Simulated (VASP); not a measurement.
# ZrTaS3 (Pm-3m) in VASP: single point with PBE

Aim: the single point of ZrTaS3 with PBE.

All numbers are computed with VASP 6.6.1; they aren't measurements. Logs are shortened: lines on timing, memory, paths and dates and some standing lists are left out, and cuts for length are marked.

### 1 The cell of the first run

It takes space group Pm-3m (No. 221, cubic). The conventional cell has a = 4.842 Å, b = 4.842 Å, c = 4.842 Å, α = 90.00°, β = 90.00°, γ = 90.00°. Zr (site symmetry m-3m) has 12 S at 3.42 Å and 8 Ta at 4.19 Å within 4.5 Å. Ta (site symmetry m-3m) has 6 S at 2.42 Å within 3.2 Å. Within 3.2 Å of S (site symmetry 4/mmm) lie 2 Ta at 2.42 Å.

The cell was generated, and may not be a known phase.

### 2 Single point, PBE

File INCAR:

```
SYSTEM = ZrTaS3
PREC     = Accurate       ! precision mode
ENCUT    = 500            ! plane-wave cutoff, eV
EDIFF    = 1E-6           ! SCF threshold, eV
ISMEAR   = 0              ! smearing method
SIGMA    = 0.1            ! smearing width, eV
LREAL    = .False.        ! projectors in reciprocal space
LASPH    = .True.         ! aspherical terms in the spheres
NELM     = 120            ! most SCF steps
ALGO     = Normal         ! electronic algorithm
ISIF     = 2              ! what is computed and relaxed
LWAVE    = .False.        ! write WAVECAR
LCHARG   = .True.         ! write CHGCAR
GGA      = PE             ! functional
LELF     = .True.         ! ELF
LVHAR    = .True.       
NBANDS   = 28             ! bands
GGA_COMPAT= .False.
```

File KPOINTS:

```
Automatic mesh
0
Gamma
  4 4 4
  0 0 0
```

File POSCAR:

```
ZrTaS3
1.0
    4.8420579300      0.0000000000      0.0000000000
    0.0000000000      4.8420579300      0.0000000000
    0.0000000000      0.0000000000      4.8420579300
Zr Ta S
1 1 3
Direct
    0.0000000000      0.0000000000      0.0000000000
    0.5000000000      0.5000000000      0.5000000000
    0.0000000000      0.5000000000      0.5000000000
    0.5000000000      0.0000000000      0.5000000000
    0.5000000000      0.5000000000      0.0000000000
```

Potentials or basis: VASP PAW PBE potentials, release 64 (Zr_sv, Ta_pv, S).

Started as:

```console
$ cat potpaw_PBE.64/Zr_sv/POTCAR potpaw_PBE.64/Ta_pv/POTCAR potpaw_PBE.64/S/POTCAR > POTCAR
$ mpirun -np 1 vasp_std > vasp.out
```

OUTCAR:

```text
SYSTEM = ZrTaS3
   PREC = Accurate
   ENCUT = 500
   EDIFF = 1E-6
   ISMEAR = 0
   LREAL = .False.
   LASPH = .True.
   NELM = 120
   ISIF = 2
   GGA = PE

 ion  position               nearest neighbor table
   1  0.000  0.000  0.000-
   2  0.500  0.500  0.500-   3 2.42   4 2.42   5 2.42   5 2.42   4 2.42   3 2.42
   3  0.000  0.500  0.500-   2 2.42   2 2.42
   4  0.500  0.000  0.500-   2 2.42   2 2.42
   5  0.500  0.500  0.000-   2 2.42   2 2.42

  LATTYP: Found a simple cubic cell.
 ALAT       =     4.8420579300

  Lattice vectors:

 A1 = (   4.8420579300,   0.0000000000,   0.0000000000)
 A2 = (   0.0000000000,   4.8420579300,   0.0000000000)
 A3 = (   0.0000000000,   0.0000000000,   4.8420579300)

Analysis of symmetry for initial positions (statically):
=====================================================================
 Subroutine PRICEL returns:
 Original cell was already a primitive cell.

 Routine SETGRP: Setting up the symmetry group for a
 simple cubic supercell.

 Subroutine GETGRP returns: Found 48 space group operations
 (whereof 48 operations were pure point group operations)
 out of a pool of 48 trial point group operations.

The static configuration has the point symmetry O_h .

Analysis of symmetry for dynamics (positions and initial velocities):
=====================================================================
 Subroutine PRICEL returns:
 Original cell was already a primitive cell.

 Routine SETGRP: Setting up the symmetry group for a
 simple cubic supercell.

 Subroutine GETGRP returns: Found 48 space group operations
 (whereof 48 operations were pure point group operations)
 out of a pool of 48 trial point group operations.

The dynamic configuration has the point symmetry O_h .

 Subroutine INISYM returns: Found 48 space group operations
 (whereof 48 operations are pure point group operations),
 and found     1 'primitive' translations

----------------------------------------------------------------------------------------

                                     Primitive cell

  volume of cell :     113.5246

  direct lattice vectors                    reciprocal lattice vectors
     4.842057930  0.000000000  0.000000000     0.206523758  0.000000000  0.000000000
     0.000000000  4.842057930  0.000000000     0.000000000  0.206523758  0.000000000
     0.000000000  0.000000000  4.842057930     0.000000000  0.000000000  0.206523758

  length of vectors
     4.842057930  4.842057930  4.842057930     0.206523758  0.206523758  0.206523758

  position of ions in fractional coordinates (direct lattice)
     0.000000000  0.000000000  0.000000000
     0.500000000  0.500000000  0.500000000
     0.000000000  0.500000000  0.500000000
     0.500000000  0.000000000  0.500000000
     0.500000000  0.500000000  0.000000000

  ion indices of the primitive-cell ions
   primitive index   ion index
                 1           1
                 2           2
                 3           3
                 4           4
                 5           5

----------------------------------------------------------------------------------------

 KPOINTS: Automatic mesh

Automatic generation of k-mesh.
 Grid dimensions read from file:
 generate k-points for:    4    4    4

 Generating k-lattice:

  Cartesian coordinates                     Fractional coordinates (reciprocal lattice)
     0.051630939  0.000000000  0.000000000     0.250000000  0.000000000  0.000000000
     0.000000000  0.051630939  0.000000000     0.000000000  0.250000000  0.000000000
     0.000000000  0.000000000  0.051630939     0.000000000  0.000000000  0.250000000

  Length of vectors
     0.051630939  0.051630939  0.051630939

  Shift w.r.t. Gamma in fractional coordinates (k-lattice)
     0.000000000  0.000000000  0.000000000

 Subroutine IBZKPT returns following result:
 ===========================================

 Found     10 irreducible k-points:

 Following reciprocal coordinates:
            Coordinates               Weight
  0.000000  0.000000  0.000000      1.000000
  0.250000  0.000000  0.000000      6.000000
  0.500000  0.000000  0.000000      3.000000
  0.250000  0.250000  0.000000     12.000000
  0.500000  0.250000  0.000000     12.000000
  0.500000  0.500000  0.000000      3.000000
  0.250000  0.250000  0.250000      8.000000
  0.500000  0.250000  0.250000     12.000000
  0.500000  0.500000  0.250000      6.000000
  0.500000  0.500000  0.500000      1.000000
   k-points           NKPTS =     10   k-points in BZ     NKDIM =     10   number of bands    NBANDS=     28
   number of dos      NEDOS =    301   number of ions     NIONS =      5
   total plane-waves  NPLWV =  46656
   dimension x,y,z NGX =    36 NGY =   36 NGZ =   36
   dimension x,y,z NGXF=    72 NGYF=   72 NGZF=   72
   ions per type =               1   1   3
   NGX,Y,Z   is equivalent  to a cutoff of  12.36, 12.36, 12.36 a.u.
   NGXF,Y,Z  is equivalent  to a cutoff of  24.72, 24.72, 24.72 a.u.
 SYSTEM =  ZrTaS3
   PREC   = accura    normal or accurate (medium, high low for compatibility)
   ISTART =      0    job   : 0-new  1-cont  2-samecut
   ICHARG =      2    charge: 1-file 2-atom 10-const
   ISPIN  =      1    spin polarized calculation?
   LNONCOLLINEAR =      F non collinear calculations
   LSORBIT =      F    spin-orbit coupling
   LASPH  =      T    aspherical Exc in radial PAW
   ENCUT  =  500.0 eV  36.75 Ry    6.06 a.u.   8.83  8.83  8.83*2*pi/ulx,y,z
   NELM   =    120;   NELMIN=  2; NELMDL= -5     # of ELM steps
   EDIFF  = 0.1E-05   stopping-criterion for ELM
   LREAL  =      F    real-space projection
   EDIFFG = 0.1E-04   stopping-criterion for IOM
   NSW    =      0    number of steps for IOM
   IBRION =     -1    ionic relax: 0-MD 1-quasi-New 2-CG
   NFREE  =      0    steps in history (QN), initial steepest desc. (CG)
   ISIF   =      2    stress and relaxation
   ISYM   =      2    0-nonsym 1-usesym 2-fastsym
   POTIM  = 0.5000    time-step for ionic-motion
   TEBEG  =    0.0;   TEEND  =   0.0 temperature during run
   PSTRESS=    0.0 pullay stress
   NELECT =      41.0000    total number of electrons
   NUPDOWN=      -1.0000    fix difference up-down
   EMIN   =  10.00;   EMAX   =-10.00  energy-range for DOS
   EFERMI =   0.00;   METHOD = LEGACY
   ISMEAR =     0;   SIGMA  =   0.10  broadening in eV -4-tet -1-fermi 0-gaus
   EFERMI_NEDOS =   21; number of points for ismear=-14 and -15
   IALGO  =     38    algorithm
   IMIX   =      4    mixing-type and parameters
     AMIX     =   0.40;   BMIX     =  1.00
     AMIX_MAG =   1.60;   BMIX_MAG =  1.00
  volume/ion in A,a.u.               =      22.70       153.22
  Fermi-wavevector in a.u.,A,eV,Ry     =   1.165841  2.203121 18.492850  1.359186
  Thomas-Fermi vector in A             =   2.302362
   LORBIT       =      0    0 simple, 1 ext, 2 COOP (PROOUT), +10 PAW based schemes
   GGA     = PE    functional components
   LHFCALC =     F    Hartree Fock is set to
   AEXX    =    0.0000 exact exchange contribution
   IVDW    =     0    specifies the selected vdW correction
   LEPSILON=     F    determine dielectric tensor
   LRPA    =     F    only Hartree local field effects (RPA)
 non-spin polarized calculation
 Gauss-broadening in eV      SIGMA  =   0.10
  energy-cutoff  :      500.00
  volume of cell :      113.52
 maximum number of plane-waves:      2897
 NGX is ok and might be reduce to    36

 number of electron      40.9999990 magnetization

 Free energy of the ion-electron system (eV)
  ---------------------------------------------------
  ext. energy  EPLUGINS =         0.00000000
  ---------------------------------------------------
  free energy    TOTEN  =       -33.73921609 eV

  energy without entropy =      -33.68634734  energy(sigma->0) =      -33.71278171

 E-fermi :   6.1327     XC(G=0):  -9.9856

 val. band max:        6.1268474601   @ k =   0.5000   0.2500   0.0000
 cond. band min:       6.1599793291   @ k =   0.5000   0.5000   0.5000
 fundamental gap:      0.0331318690
 Fermi energy:         6.1326733347

 k-point     1 :       0.0000    0.0000    0.0000
  band No.  band energies     occupation
      1     -44.9406      2.00000
      2     -29.7870      2.00000
      3     -29.7870      2.00000
      4     -29.7870      2.00000
      5     -22.8771      2.00000
      6     -22.8771      2.00000
[... 20 lines left out ...]
     27       6.5140      0.00000
     28       6.5140      0.00000

 k-point     2 :       0.2500    0.0000    0.0000
  band No.  band energies     occupation
      1     -44.9406      2.00000
      2     -29.7913      2.00000
      3     -29.7869      2.00000
      4     -29.7869      2.00000
      5     -22.8796      2.00000
      6     -22.8769      2.00000
[... 20 lines left out ...]
     27       7.0134      0.00000
     28       7.0719      0.00000

 k-point     3 :       0.5000    0.0000    0.0000
  band No.  band energies     occupation
      1     -44.9405      2.00000
      2     -29.7957      2.00000
      3     -29.7868      2.00000
      4     -29.7868      2.00000
      5     -22.8820      2.00000
      6     -22.8767      2.00000
[... 20 lines left out ...]
     27       7.5491      0.00000
     28       7.5491      0.00000

 k-point     4 :       0.2500    0.2500    0.0000
  band No.  band energies     occupation
      1     -44.9405      2.00000
      2     -29.7912      2.00000
      3     -29.7912      2.00000
      4     -29.7868      2.00000
      5     -22.8794      2.00000
      6     -22.8792      2.00000
[... 144 lines left out ...]
     27       7.9352      0.00000
     28       8.3126      0.00000

 k-point     9 :       0.5000    0.5000    0.2500
  band No.  band energies     occupation
      1     -44.9404      2.00000
      2     -29.7954      2.00000
      3     -29.7954      2.00000
      4     -29.7909      2.00000
      5     -22.8810      2.00000
      6     -22.8810      2.00000
[... 20 lines left out ...]
     27       7.5805      0.00000
     28       8.3471      0.00000

 k-point    10 :       0.5000    0.5000    0.5000
  band No.  band energies     occupation
      1     -44.9404      2.00000
      2     -29.7952      2.00000
      3     -29.7952      2.00000
      4     -29.7952      2.00000
      5     -22.8807      2.00000
      6     -22.8807      2.00000
[... 20 lines left out ...]
     27       8.0304      0.00000
     28       8.0304      0.00000

------------------------ aborting loop because EDIFF is reached ----------------------------------------

  FORCE on cell =-STRESS in cart. coord.  units (eV):
  Direction    XX          YY          ZZ          XY          YZ          ZX
  --------------------------------------------------------------------------------------
  -------------------------------------------------------------------------------------
  Total       -4.8914934     -4.8914934     -4.8914934     -0.0000000      0.0000000      0.0000000
  in kB      -69.0338533    -69.0338533    -69.0338533     -0.0000000      0.0000000      0.0000000
  external PRESSURE =     -69.0338533 kB  Pullay stress =       0.0000000 kB

 VOLUME and BASIS-vectors are now :
 -----------------------------------------------------------------------------
  energy-cutoff  :      500.00
  volume of cell :      113.52
      direct lattice vectors                 reciprocal lattice vectors
     4.842057930  0.000000000  0.000000000     0.206523758  0.000000000  0.000000000
     0.000000000  4.842057930  0.000000000     0.000000000  0.206523758  0.000000000
     0.000000000  0.000000000  4.842057930     0.000000000  0.000000000  0.206523758

 POSITION                                       TOTAL-FORCE (eV/Angst)
 -----------------------------------------------------------------------------------
      0.00000      0.00000      0.00000         0.000000      0.000000      0.000000
      2.42103      2.42103      2.42103         0.000000      0.000000      0.000000
      0.00000      2.42103      2.42103         0.000000      0.000000      0.000000
      2.42103      0.00000      2.42103         0.000000      0.000000      0.000000
      2.42103      2.42103      0.00000         0.000000      0.000000      0.000000
 -----------------------------------------------------------------------------------
    total drift:                                0.000000      0.000000      0.000000

  FREE ENERGIE OF THE ION-ELECTRON SYSTEM (eV)
  ---------------------------------------------------
  free  energy   TOTEN  =       -33.7392160919 eV

  energy  without entropy=      -33.6863473377  energy(sigma->0) =      -33.71278171
```

Wall time 31 s (1 thread of Intel Xeon 8481C, shared host); peak memory 0.21 GiB.

Results:

| Quantity | Value |
| --- | --- |
| Free energy | -33.7392 eV |
| Pressure | -6.9 GPa |
| Band gap on the k mesh | zero (an odd number of electrons rules out a gap without spin polarisation) |

Levels at points of the mesh, in eV from the Fermi level:
```csv
k point,band 17,band 18,band 19,band 20,band 21,band 22,band 23,band 24
"(0.00, 0.00, 0.00)",-1.99,-1.99,-1.99,-1.64,-1.64,-1.64,-0.70,-0.70
"(0.50, 0.00, 0.00)",-3.72,-2.40,-2.40,-1.28,-0.12,0.14,0.86,1.15
"(0.50, 0.50, 0.00)",-3.67,-3.67,-1.65,-0.05,0.15,0.64,0.64,0.87
"(0.50, 0.50, 0.50)",-1.36,-1.36,-1.36,-0.16,0.03,0.03,0.03,0.34
```

Caveat: the cell stands under tension; spin-orbit coupling is left out, which moves the levels of the heavy elements; an odd number of electrons without spin polarisation forces a metal; a magnetic or distorted state may lie lower.

The gap in the log of VASP goes by the Fermi energy; the results here count the filled bands.